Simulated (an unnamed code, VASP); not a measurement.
**One calculation of SiSn4, two programs**

```xyz
5
Lattice="5.3612 0.0000 -0.0767 0.0000 3.8761 0.0000 -0.1660 0.0000 6.3761" Properties=species:S:1:pos:R:3 pbc="T T T"
Si    2.5976    1.9381    3.1497
Sn    4.0006    1.9381    0.7655
Sn    0.9823    0.0000    1.9628
Sn    4.2128    0.0000    4.3366
Sn    1.1945    1.9381    5.5339
```

Change from the starting cell: the structure that the rattled cell fell into.

Alike in both runs: functional PBE; k mesh 4 × 4 × 4; occupations gaussian, width 0.1 eV; no spin polarisation.

The unnamed code relaxed the structure, and its values are those at the end. VASP's run is a single point on that final structure, the one shown.

|  | VASP | unnamed code |
| --- | --- | --- |
| version | VASP 6.6.1 | unnamed code |
| potentials or method | VASP PAW PBE potentials, release 64 (Si, Sn_d) | scalar-relativistic, plane waves, PAW |
| plane-wave cutoff (eV) | 520 | 420 |
| valence electrons in the cell | 60 | 60 |

```csv
,VASP,unnamed code,unnamed code less VASP
gap on the k mesh at the Fermi level (eV),none,none,-
pressure (GPa),0.0,0.0,+0.06
rms of the force components (eV/Å),0.011,0.011,-0.0003
```

A gap of «none» marks a metal or a gap that the smearing closes.

The k mesh is coarse, so the values compare programs but aren't converged.

Time and hardware:

- unnamed code: 38 s of wall time on 1 thread of an Intel Xeon Platinum 8488C (Sapphire Rapids), started by `dft run input.yaml --threads 1 --pin off --max-ram 2560MiB --backend cpu --events-out ev --progress --plain --runs-dir out`.

Each time is that of a single run on a shared host, so it is rough. The unnamed code's time covers its whole relaxation, of 6 steps. The unnamed code was a development build.
